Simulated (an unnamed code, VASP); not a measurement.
**Hg in VASP and in the unnamed code**

```xyz
2
Lattice="3.3513 0.0000 0.0000 -1.6756 2.9023 0.0000 0.0000 0.0000 5.5008" Properties=species:S:1:pos:R:3 pbc="T T T"
Hg    1.6756    0.9674    4.1256
Hg    0.0000    1.9349    1.3752
```

Alike in both runs: task single point; functional PBE; dispersion D3(BJ); k mesh 18 × 18 × 10; occupations gaussian, width 0.15 eV; no spin polarisation.

|  | VASP | unnamed code |
| --- | --- | --- |
| version | VASP 6.6.1 | unnamed code |
| potentials or method | VASP PAW PBE potentials, release 64 (Hg) | scalar-relativistic, plane waves, PAW |
| plane-wave cutoff (eV) | 520 | 420 |
| valence electrons in the cell | 24 | 40 |

```csv
,VASP,unnamed code,unnamed code less VASP
gap on the k mesh at the Fermi level (eV),none,none,-
pressure (GPa),-0.4,-0.6,-0.16
"traceless stress, the component that is largest in VASP (GPa)",-0.42,-0.41,+0.006
```

A gap of «none» marks a metal or a gap that the smearing closes. VASP's potentials hold 24 valence electrons a cell and the unnamed code's 40, so a difference there can come from the potentials and not from the codes.

Spin-orbit coupling is off throughout.

Run times:

- unnamed code: 14 s of wall time on 1 thread of an Arm Neoverse V1, started by `dft run input.yaml --threads 1 --pin off --max-ram 2048MiB --backend cpu --events-out ev --progress --plain --runs-dir out`.

Each time is that of a single run on a shared host, so it is rough. A run may also have computed things that aren't shown. The unnamed code was a development build. These times show the scale of the cost.
